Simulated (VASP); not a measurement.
# InAs (Imm2) in VASP: notebook

The runs below take InAs through single point, with PBEsol.

All numbers are computed with VASP 6.6.1; they aren't measurements. Logs are shortened: lines on timing, memory, paths and dates and some standing lists are left out, and cuts for length are marked.

## 1. The cell of the first run

It takes space group Imm2 (No. 44, orthorhombic). The conventional cell has a = 4.262 Å, b = 4.331 Å, c = 6.027 Å, α = 90.00°, β = 90.00°, γ = 90.00°. In (site symmetry mm2) has 4 As at 2.62 to 2.63 Å within 3.5 Å. Within 3.5 Å of As (site symmetry mm2) lie 4 In at 2.62 to 2.63 Å.

## 2. Single point, PBEsol (strained cell)

Contents of INCAR:

```
PREC = Accurate ; ENCUT = 500
EDIFF = 1E-6 ; ISMEAR = 0
SIGMA = 0.1 ; LREAL = False
LASPH = True ; NELM = 120
ALGO = Normal ; ISIF = 2
LWAVE = False ; LCHARG = False
GGA = PS ; NBANDS = 16
GGA_COMPAT = False
```

Contents of KPOINTS:

```
regular mesh
0
Gamma
  10 10 10
```

Contents of POSCAR:

```
InAs
1.0
    0.0243511316      3.0378036699      3.0134525383
    3.0378036699      0.0243511316      3.0134525383
    3.0621548015      3.0621548015      0.0000000000
In As
1 1
Direct
    0.0014209690      0.0014209690     -0.0014209690
    0.2485790310      0.2485790310      0.2514209690
```

Potentials or basis: VASP PAW PBE potentials, release 64 (In_d, As).

Started as:

```
cat potpaw_PBE.64/In_d/POTCAR potpaw_PBE.64/As/POTCAR > POTCAR
mpirun -np 1 vasp_std > vasp.out
```

OUTCAR:

```text
PREC = Accurate
   ENCUT = 500
   EDIFF = 1E-6
   ISMEAR = 0
   LREAL = False
   LASPH = True
   NELM = 120
   ISIF = 2
   GGA = PS

 ion  position               nearest neighbor table
   1  0.001  0.001  0.999-   2 2.62   2 2.62   2 2.63   2 2.63
   2  0.249  0.249  0.251-   1 2.62   1 2.62   1 2.63   1 2.63

  LATTYP: Found a body centered orthorhombic cell.
 ALAT       =     4.2616654492
 B/A-ratio  =     1.0161616161
 C/A-ratio  =     1.4142135624

  Lattice vectors:

 A1 = (   3.0378036699,   0.0243511316,  -3.0134525383)
 A2 = (  -3.0378036699,  -0.0243511316,  -3.0134525383)
 A3 = (   0.0243511316,   3.0378036699,   3.0134525383)

Analysis of symmetry for initial positions (statically):
=====================================================================
 Subroutine PRICEL returns:
 Original cell was already a primitive cell.

 Routine SETGRP: Setting up the symmetry group for a
 body centered orthorhombic supercell.

 Subroutine GETGRP returns: Found  4 space group operations
 (whereof  4 operations were pure point group operations)
 out of a pool of  8 trial point group operations.

The static configuration has the point symmetry C_2v.

Analysis of symmetry for dynamics (positions and initial velocities):
=====================================================================
 Subroutine PRICEL returns:
 Original cell was already a primitive cell.

 Routine SETGRP: Setting up the symmetry group for a
 body centered orthorhombic supercell.

 Subroutine GETGRP returns: Found  4 space group operations
 (whereof  4 operations were pure point group operations)
 out of a pool of  8 trial point group operations.

The dynamic configuration has the point symmetry C_2v.

 Subroutine INISYM returns: Found  4 space group operations
 (whereof  4 operations are pure point group operations),
 and found     1 'primitive' translations

----------------------------------------------------------------------------------------

                                     Primitive cell

  volume of cell :      55.6142

  direct lattice vectors                    reciprocal lattice vectors
     0.024351132  3.037803670  3.013452538    -0.165922640  0.165922640  0.165922640
     3.037803670  0.024351132  3.013452538     0.165922640 -0.165922640  0.165922640
     3.062154802  3.062154802  0.000000000     0.163283711  0.163283711 -0.165922640

  length of vectors
     4.278988235  4.278988235  4.330540850     0.287386442  0.287386442  0.284347434

  position of ions in fractional coordinates (direct lattice)
     0.001420969  0.001420969  0.998579031
     0.248579031  0.248579031  0.251420969

  ion indices of the primitive-cell ions
   primitive index   ion index
                 1           1
                 2           2

----------------------------------------------------------------------------------------

 KPOINTS: regular mesh

Automatic generation of k-mesh.
 Grid dimensions read from file:
 generate k-points for:   10   10   10

 Generating k-lattice:

  Cartesian coordinates                     Fractional coordinates (reciprocal lattice)
    -0.016592264  0.016592264  0.016592264     0.100000000  0.000000000  0.000000000
     0.016592264 -0.016592264  0.016592264     0.000000000  0.100000000  0.000000000
     0.016328371  0.016328371 -0.016592264     0.000000000  0.000000000  0.100000000

  Length of vectors
     0.028738644  0.028738644  0.028434743

  Shift w.r.t. Gamma in fractional coordinates (k-lattice)
     0.000000000  0.000000000  0.000000000

 Subroutine IBZKPT returns following result:
 ===========================================

 Found    171 irreducible k-points:

 Following reciprocal coordinates:
            Coordinates               Weight
  0.000000  0.000000  0.000000      1.000000
  0.100000 -0.000000  0.000000      4.000000
  0.200000 -0.000000  0.000000      4.000000
  0.300000 -0.000000  0.000000      4.000000
  0.400000  0.000000  0.000000      4.000000
  0.500000 -0.000000  0.000000      2.000000
[... 16 lines left out ...]
  0.300000  0.300000  0.000000      2.000000
  0.400000  0.300000  0.000000      4.000000
 [... further k-points ...]
   k-points           NKPTS =    171   k-points in BZ     NKDIM =    171   number of bands    NBANDS=     16
   number of dos      NEDOS =    301   number of ions     NIONS =      2
   total plane-waves  NPLWV =  32768
   dimension x,y,z NGX =    32 NGY =   32 NGZ =   32
   dimension x,y,z NGXF=    64 NGYF=   64 NGZF=   64
   ions per type =               1   1
   NGX,Y,Z   is equivalent  to a cutoff of  12.43, 12.43, 12.28 a.u.
   NGXF,Y,Z  is equivalent  to a cutoff of  24.87, 24.87, 24.57 a.u.
 SYSTEM =  unknown system
   PREC   = accura    normal or accurate (medium, high low for compatibility)
   ISTART =      0    job   : 0-new  1-cont  2-samecut
   ICHARG =      2    charge: 1-file 2-atom 10-const
   ISPIN  =      1    spin polarized calculation?
   LNONCOLLINEAR =      F non collinear calculations
   LSORBIT =      F    spin-orbit coupling
   LASPH  =      T    aspherical Exc in radial PAW
   ENCUT  =  500.0 eV  36.75 Ry    6.06 a.u.   7.80  7.80  7.90*2*pi/ulx,y,z
   NELM   =    120;   NELMIN=  2; NELMDL= -5     # of ELM steps
   EDIFF  = 0.1E-05   stopping-criterion for ELM
   LREAL  =      F    real-space projection
   EDIFFG = 0.1E-04   stopping-criterion for IOM
   NSW    =      0    number of steps for IOM
   IBRION =     -1    ionic relax: 0-MD 1-quasi-New 2-CG
   NFREE  =      0    steps in history (QN), initial steepest desc. (CG)
   ISIF   =      2    stress and relaxation
   ISYM   =      2    0-nonsym 1-usesym 2-fastsym
   POTIM  = 0.5000    time-step for ionic-motion
   TEBEG  =    0.0;   TEEND  =   0.0 temperature during run
   PSTRESS=    0.0 pullay stress
   NELECT =      18.0000    total number of electrons
   NUPDOWN=      -1.0000    fix difference up-down
   EMIN   =  10.00;   EMAX   =-10.00  energy-range for DOS
   EFERMI =   0.00;   METHOD = LEGACY
   ISMEAR =     0;   SIGMA  =   0.10  broadening in eV -4-tet -1-fermi 0-gaus
   EFERMI_NEDOS =   21; number of points for ismear=-14 and -15
   IALGO  =     38    algorithm
   IMIX   =      4    mixing-type and parameters
     AMIX     =   0.40;   BMIX     =  1.00
     AMIX_MAG =   1.60;   BMIX_MAG =  1.00
  volume/ion in A,a.u.               =      27.81       187.65
  Fermi-wavevector in a.u.,A,eV,Ry     =   1.124011  2.124072 17.189596  1.263400
  Thomas-Fermi vector in A             =   2.260680
   LORBIT       =      0    0 simple, 1 ext, 2 COOP (PROOUT), +10 PAW based schemes
   GGA     = PS    functional components
   LHFCALC =     F    Hartree Fock is set to
   AEXX    =    0.0000 exact exchange contribution
   IVDW    =     0    specifies the selected vdW correction
   LEPSILON=     F    determine dielectric tensor
   LRPA    =     F    only Hartree local field effects (RPA)
 non-spin polarized calculation
 Gauss-broadening in eV      SIGMA  =   0.10
  energy-cutoff  :      500.00
  volume of cell :       55.61
 maximum number of plane-waves:      1431
   NGX = 15   NGY = 15   NGZ = 15

 number of electron      17.9999993 magnetization

 Free energy of the ion-electron system (eV)
  ---------------------------------------------------
  ext. energy  EPLUGINS =         0.00000000
  ---------------------------------------------------
  free energy    TOTEN  =        -8.48560074 eV

  energy without entropy =       -8.48540875  energy(sigma->0) =       -8.48550475

 E-fermi :   4.3675     XC(G=0):  -9.2583

 val. band max:        4.3539608546   @ k =   0.0000   0.0000   0.0000
 cond. band min:       5.1039201645   @ k =   0.5000  -0.0000   0.0000
 fundamental gap:      0.7499593099
 Fermi energy:         4.3675481198

 k-point     1 :       0.0000    0.0000    0.0000
  band No.  band energies     occupation
      1     -10.0094      2.00000
      2     -10.0089      2.00000
      3     -10.0065      2.00000
      4      -9.8834      2.00000
      5      -9.8824      2.00000
      6      -7.5390      2.00000
[... 8 lines left out ...]
     15      13.8966      0.00000
     16      14.0268      0.00000

 k-point     2 :       0.1000   -0.0000    0.0000
  band No.  band energies     occupation
      1     -10.0224      2.00000
      2     -10.0050      2.00000
      3     -10.0034      2.00000
      4      -9.8835      2.00000
      5      -9.8825      2.00000
      6      -7.4335      2.00000
[... 8 lines left out ...]
     15      13.1338      0.00000
     16      13.2749      0.00000

 k-point     3 :       0.2000   -0.0000    0.0000
  band No.  band energies     occupation
      1     -10.0567      2.00000
      2      -9.9953      2.00000
      3      -9.9939      2.00000
      4      -9.8830      2.00000
      5      -9.8821      2.00000
      6      -7.1341      2.00000
[... 8 lines left out ...]
     15      12.6774      0.00000
     16      12.8186      0.00000

 k-point     4 :       0.3000   -0.0000    0.0000
  band No.  band energies     occupation
      1     -10.0962      2.00000
      2      -9.9852      2.00000
      3      -9.9839      2.00000
      4      -9.8805      2.00000
      5      -9.8798      2.00000
      6      -6.6978      2.00000
[... 8 lines left out ...]
     15      12.9595      0.00000
     16      13.1202      0.00000
[... 324 lines left out ...]
 k-point    22 :      -0.2000    0.2000    0.0000
  band No.  band energies     occupation
      1     -10.1088      2.00000
      2      -9.9791      2.00000
      3      -9.9754      2.00000
      4      -9.8870      2.00000
      5      -9.8779      2.00000
      6      -6.5485      2.00000
[... 8 lines left out ...]
     15      14.0917      0.00000
     16      14.8808      0.00000

 k-point    23 :       0.3000    0.3000    0.0000
  band No.  band energies     occupation
      1     -10.1370      2.00000
      2      -9.9579      2.00000
      3      -9.9550      2.00000
      4      -9.9081      2.00000
      5      -9.8670      2.00000
      6      -6.4248      2.00000
[... 8 lines left out ...]
     15      14.8405      0.00000
     16      16.0635      0.00000

 k-point    24 :       0.4000    0.3000    0.0000
  band No.  band energies     occupation
      1     -10.1581      2.00000
      2      -9.9506      2.00000
      3      -9.9450      2.00000
      4      -9.9109      2.00000
      5      -9.8646      2.00000
      6      -6.0722      2.00000
[... 8 lines left out ...]
     15      15.3191      0.00000
     16      16.2648      0.00000

 [... further k-points ...]

------------------------ aborting loop because EDIFF is reached ----------------------------------------

  FORCE on cell =-STRESS in cart. coord.  units (eV):
  Direction    XX          YY          ZZ          XY          YZ          ZX
  --------------------------------------------------------------------------------------
  -------------------------------------------------------------------------------------
  Total        0.2761997      0.2761997      0.3673650     -0.1966828      0.0000000      0.0000000
  in kB        7.9569748      7.9569748     10.5833334     -5.6661902      0.0000000      0.0000000
  external PRESSURE =       8.8324277 kB  Pullay stress =       0.0000000 kB

 VOLUME and BASIS-vectors are now :
 -----------------------------------------------------------------------------
  energy-cutoff  :      500.00
  volume of cell :       55.61
      direct lattice vectors                 reciprocal lattice vectors
     0.024351132  3.037803670  3.013452538    -0.165922640  0.165922640  0.165922640
     3.037803670  0.024351132  3.013452538     0.165922640 -0.165922640  0.165922640
     3.062154802  3.062154802  0.000000000     0.163283711  0.163283711 -0.165922640

 POSITION                                       TOTAL-FORCE (eV/Angst)
 -----------------------------------------------------------------------------------
      3.06215      3.06215      0.00856         0.000000      0.000000      0.000736
      1.53108      1.53108      1.49816        -0.000000     -0.000000     -0.000736
 -----------------------------------------------------------------------------------
    total drift:                                0.000000      0.000000      0.000545

  FREE ENERGIE OF THE ION-ELECTRON SYSTEM (eV)
  ---------------------------------------------------
  free  energy   TOTEN  =        -8.4856007447 eV

  energy  without entropy=       -8.4854087482  energy(sigma->0) =       -8.48550475
```

It took 2.4 min on 1 thread of Intel Xeon 8259CL, shared host; peak memory 0.29 GiB.

Results:

```yaml
Free_energy: -8.4856 eV
Pressure: 0.9 GPa
Band_gap_on_the_k_mesh: 0.02 eV
```

Caveat: the cell differs from its parent crystal (strained cell); the smearing spreads over this small gap; semilocal functionals underestimate gaps, and a narrow one can read as zero; the PAW data sets were made with another functional, which shifts forces and pressure a little; spin-orbit coupling is left out, which moves the levels of the heavy elements.

[end of part 1 of 2]

The gap in the log of VASP goes by the Fermi energy; the results here count the filled bands.